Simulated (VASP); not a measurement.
Wanted: the native input for a VASP 6.6.1 run.

```yaml
Task: single point
Functional: PBE
Potentials_or_basis: VASP PAW PBE potentials, release 64 (Ac, O)
Cutoff: 600 eV
k_mesh: 8 × 8 × 8
Occupations: gaussian, width 0.05 eV
Spin: no spin polarisation
Dipole_correction: no
Further_INCAR_settings: ALGO = Normal; EDIFF = 1e-06; NBANDS = 16
```

The structure of AcO lies in POSCAR:

```
AcO
1.0
    0.0000000000      2.6982683256      2.6982683256
    2.6982683256      0.0000000000      2.6982683256
    2.6982683256      2.6982683256      0.0000000000
Ac O
1 1
Direct
    0.5000000000      0.5000000000      0.5000000000
    0.0000000000      0.0000000000      0.0000000000
```

The input as run:

INCAR

```
PREC = Accurate
ENCUT = 600
EDIFF = 1E-6
ISMEAR = 0
SIGMA = 0.05
LREAL = False
LASPH = True
NELM = 200
ALGO = Normal
ISIF = 2
LWAVE = False
LCHARG = False
GGA = PE
NBANDS = 16
GGA_COMPAT = False
LMAXMIX = 6
```

KPOINTS

```
Automatic mesh
0
Gamma
  8 8 8
```

Potentials or basis: VASP PAW PBE potentials, release 64 (Ac, O).

The run is started by

```sh
$ cat potpaw_PBE.64/Ac/POTCAR potpaw_PBE.64/O/POTCAR > POTCAR
$ mpirun -np 1 vasp_std > vasp.out
```

Results of the run:

```yaml
Pressure: -0.3 GPa
Band_gap_on_the_k_mesh: zero (an odd number of electrons rules out a gap without spin polarisation)
```

Caveat: spin-orbit coupling is left out, which moves the levels of the heavy elements; an odd number of electrons without spin polarisation forces a metal; a magnetic or distorted state may lie lower.

It took 65 s on 1 thread of Intel Xeon 8259CL, on a shared host, peak memory 0.2 GiB.
